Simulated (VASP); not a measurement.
Runs of VASP 6.6.1 on TaRu. The structure is that of space group Pm-3m (No. 221), or close to it. The cells are those of the table. 

| cell | gap on the mesh (eV) | pressure (GPa) |
| --- | --- | --- |
| a = 3.139 Å, 2 atoms | none | (b) |
| a = 3.235 Å, 2 atoms | none | -16.3 |
| a = 3.283 Å, 2 atoms | none | -24.0 |
| a = 3.091, b = 3.091, c = 3.139 Å, 2 atoms | none | (a) |
| a = 3.091 Å, 2 atoms | none | 20.0 |

Alike in all rows: task single point; level r2SCAN; potentials or basis VASP PAW PBE potentials, release 64 (Ta_pv, Ru_pv); no spin polarisation; k mesh 16 × 16 × 16; cutoff (eV) 520; smearing gaussian 0.15 eV.

Estimate the missing entries.

(a) 14.8; (b) 5.3.

Caveats: the PAW data sets were made with another functional, which shifts forces and pressure a little; spin-orbit coupling is left out, which moves the levels of the heavy elements; the cell stands under pressure (at least some runs); the cell stands under tension (at least some runs).

A k mesh can miss the band edges, and the runs leave out spin-orbit coupling on Ru, Ta.

A gap of «none» marks levels without a gap at the run's occupations.

Timing: 5 timed runs behind this (r2SCAN single point; inputs of 2 atoms) took 2.8 to 6.9 min of wall time each (median 3.1 min), on one MPI rank of Intel Xeon 6975P-C (Granite Rapids). Launch command: `mpirun -np 1 vasp_std > vasp.out`. The hosts were shared with other jobs, which can slow a run.
